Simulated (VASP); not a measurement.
Wanted: the native input for a VASP 6.6.1 run.

- Task: electric field gradients
- Functional: PBE
- Potentials or basis: VASP PAW PBE potentials, release 64 (Ti_sv, O)
- Cutoff: 520 eV
- k mesh: 7 × 7 × 10
- Occupations: fermi-dirac, width 0.05 eV
- Spin: no spin polarisation
- Dipole correction: no
- Further INCAR settings: ALGO = Normal; EDIFF = 1e-08; NBANDS = 33

The structure of TiO2 lies in POSCAR:

```
TiO2
1.0
    4.6544543012      0.0000000000      0.0000000000
    0.0000000000      4.6544543012      0.0000000000
    0.0000000000      0.0000000000      2.9979386759
Ti O
2 4
Direct
    0.0000000000      0.0000000000      0.0000000000
    0.5000000000      0.5000000000      0.5000000000
    0.3060000000      0.3060000000      0.0000000000
    0.1940000000      0.8060000000      0.5000000000
    0.6940000000      0.6940000000      0.0000000000
    0.8060000000      0.1940000000      0.5000000000
```

These files were run (other wordings do the same):

INCAR

```
PREC = Accurate
ENCUT = 520
EDIFF = 1E-8
ISMEAR = -1
SIGMA = 0.05
LREAL = F
LASPH = T
NELM = 80
ALGO = Normal
ISIF = 2
LWAVE = F
LCHARG = F
GGA = PE
LEFG = T
NBANDS = 33
```

KPOINTS

```
regular mesh
0
Gamma
  7 7 10
```

Potentials or basis: VASP PAW PBE potentials, release 64 (Ti_sv, O).

The run is started by

```console
$ cat potpaw_PBE.64/Ti_sv/POTCAR potpaw_PBE.64/O/POTCAR > POTCAR
$ mpirun -np 1 vasp_std > vasp.out
```

It gave:

| Item | Value |
| --- | --- |
| Pressure | -3.0 GPa |
| Largest force | 0.055 eV/Å |
| Band gap on the k mesh | 1.81 eV |
| Largest electric field gradient by atom | Ti -24.2; O +24.0 V/Å² |

Caveat: without QUAD_EFG the Cq values of the log hold for a quadrupole moment of 1 mb, not for the nuclei.

Run time: 4.5 min on 1 thread of Oxide Virtual Turin-like Processor, with other jobs on the host, peak memory 0.2 GiB.
